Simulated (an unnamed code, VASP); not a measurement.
# Sb3Au in VASP and in the unnamed code

Contents of INCAR:

```
PREC = Accurate ; ENCUT = 400
EDIFF = 1E-8 ; ISMEAR = -1
SIGMA = 0.05 ; LREAL = False
LASPH = True ; NELM = 120
ALGO = Normal ; ISIF = 2
LWAVE = False ; LCHARG = False
GGA = CA ; LEFG = True
NBANDS = 21 ; GGA_COMPAT = False
```

KPOINTS

```
Automatic mesh
0
Gamma
  10 10 10
```

POSCAR

```
Sb3Au
1.0
   -3.0704000000      3.0704000000      3.0400000000
    3.0704000000     -3.0704000000      3.0400000000
    3.0704000000      3.0704000000     -3.0400000000
Sb Au
3 1
Direct
    0.0000000000      0.5000000000      0.5000000000
    0.5000000000      0.0000000000      0.5000000000
    0.5000000000      0.5000000000      0.0000000000
    0.0000000000      0.0000000000      0.0000000000
```

Input for the unnamed code:

```yaml
crystal:
  lattice:
    - [-3.0704, 3.0704, 3.04]
    - [3.0704, -3.0704, 3.04]
    - [3.0704, 3.0704, -3.04]
  atoms:
    - { symbol: Sb, position: [0.0, 0.5, 0.5] }
    - { symbol: Sb, position: [0.5, 0.0, 0.5] }
    - { symbol: Sb, position: [0.5, 0.5, 0.0] }
    - { symbol: Au, position: [0.0, 0.0, 0.0] }
kpoints:
  mp_grid: { grid: [10, 10, 10] }
scf:
  occupations: { method: fermi_dirac, width: 0.05 }
hamiltonian:
  xc: lda
  pseudopotentials: { kind: paw }
output:
  forces: true
  stress: true
  eigenvalues: true
  efg: { contact_densities: true }
```

Change from the starting cell: equal xx and yy strain of +1 %, PAW files.

Alike in both runs: task electric field gradients; functional LDA; k mesh 10 × 10 × 10; occupations fermi-dirac, width 0.05 eV; no spin polarisation.

```csv
,VASP,unnamed code
version,VASP 6.6.1,unnamed code
potentials or method,"VASP PAW LDA potentials, release 64 (Sb, Au)","PAW with the unnamed code's default frozen-core files, scalar-relativistic"
plane-wave cutoff (eV),400,420
valence electrons in the cell,26,64
```

The unnamed code gave:

* pressure (GPa): -8.6
* traceless stress, the component that is largest in VASP (GPa): 0.41
* size of Vzz on the site where it differs most (V/Å²): 8.9

Question: Estimate VASP's values.

Answer: Pressure (GPa): -8.5; traceless stress, the component that is largest in VASP (GPa): 0.42; size of Vzz on the site where it differs most (V/Å²): 1.3.

LDA's correlation is that of Perdew and Zunger in VASP and of Perdew and Wang (1992) in the unnamed code. VASP's potentials hold 26 valence electrons a cell and the unnamed code's 64, so a difference there can come from the potentials and not from the codes.

Spin-orbit coupling is off throughout.

How long it took:

|  | VASP | unnamed code |
| --- | --- | --- |
| wall time | not given | 30 s |
| run on | 1 core | 1 thread |
| processor | Intel Xeon 8259CL | Arm Neoverse V1 |
| launch command | `mpirun -np 1 vasp_std > vasp.out` | `dft run input.yaml --threads 1 --pin off --max-ram 4096MiB --backend cpu --events-out ev --progress --plain --runs-dir out` |

Each run was timed once on a host shared with other jobs, which can slow it. A time includes anything else that the run computed. The unnamed code was a development build.
